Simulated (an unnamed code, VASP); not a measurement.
## AlCo3: VASP beside the unnamed code

File INCAR:

```
SYSTEM = AlCo3
PREC = Accurate
ENCUT = 600
EDIFF = 1E-6
ISMEAR = -1
SIGMA = 0.05
LREAL = .FALSE.
LASPH = .TRUE.
NELM = 200
ALGO = Normal
ISIF = 2
LWAVE = .FALSE.
LCHARG = .FALSE.
ISPIN = 2
MAGMOM = 2 2 2 0
LORBIT = 11
LMAXMIX = 4
GGA = PS
NBANDS = 39
GGA_COMPAT = .FALSE.
```

KPOINTS

```
Automatic mesh
0
G
  8 8 8
  0 0 0
```

The input POSCAR:

```
AlCo3
1.0
    3.6219921844      0.0000000000      0.0000000000
    0.0000000000      3.6219921844      0.0000000000
    0.0000000000      0.0000000000      3.6219921844
Co Al
3 1
Direct
    0.0000000000      0.5000000000      0.5000000000
    0.5000000000      0.0000000000      0.5000000000
    0.5000000000      0.5000000000      0.0000000000
    0.0000000000      0.0000000000      0.0000000000
```

File input.yaml:

```yaml
crystal:
  lattice:
    - [3.6219921844, 0.0, 0.0]
    - [0.0, 3.6219921844, 0.0]
    - [0.0, 0.0, 3.6219921844]
  atoms:
    - { symbol: Co, position: [0.0, 0.5, 0.5], spin: 2.0 }
    - { symbol: Co, position: [0.5, 0.0, 0.5], spin: 2.0 }
    - { symbol: Co, position: [0.5, 0.5, 0.0], spin: 2.0 }
    - { symbol: Al, position: [0.0, 0.0, 0.0] }
hamiltonian:
  xc: pbesol
  pseudopotentials: { kind: paw }
magnetization:
  spin_polarized: true
kpoints:
  mp_grid: { grid: [8, 8, 8] }
scf:
  occupations: { method: fermi_dirac, width: 0.05 }
output:
  forces: true
  stress: true
  eigenvalues: true
```

Alike in both runs: task single point; functional PBEsol; k mesh 8 × 8 × 8; occupations fermi-dirac, width 0.05 eV; collinear spin.

|  | VASP | unnamed code |
| --- | --- | --- |
| version | VASP 6.6.1 | unnamed code |
| potentials or method | VASP PAW PBE potentials, release 64 (Co_sv, Al) | unnamed-code PAW |
| plane-wave cutoff (eV) | 600 | 420 |
| valence electrons in the cell | 54 | 54 |

|  | VASP | unnamed code | unnamed code less VASP |
| --- | --- | --- | --- |
| gap on the k mesh at the Fermi level (eV) | none | none | - |
| pressure (GPa) | -16.1 | -13.7 | +2.42 |
| net moment per atom (μB) | 0.98 | 0.98 | +0.002 |
| size of the moment on the site where the two differ most (μB) | 0.04 | 0.06 | +0.024 |

VASP's potentials were made for PBE, not for PBEsol. Site moments also hang on the region over which each program counts them. A gap of «none» marks a metal or a gap that the smearing closes. With one functional, cell and mesh, what is left measures potentials, basis and numerics.

Run times:

|  | VASP | unnamed code |
| --- | --- | --- |
| wall time | not given | 6.6 s |
| run on | 1 core | 1 thread |
| processor | Intel Xeon Platinum 8488C (Sapphire Rapids) | Intel Xeon at 2.3 GHz |
| launch command | `mpirun -np 1 vasp_std > vasp.out` | `dft run input.yaml --threads 1 --pin off --max-ram 3584MiB --backend cpu --events-out ev --progress --plain --runs-dir out` |

Each time is that of a single run on a shared host, so it is rough. A time includes anything else that the run computed. The unnamed code was a development build. These times show the scale of the cost.
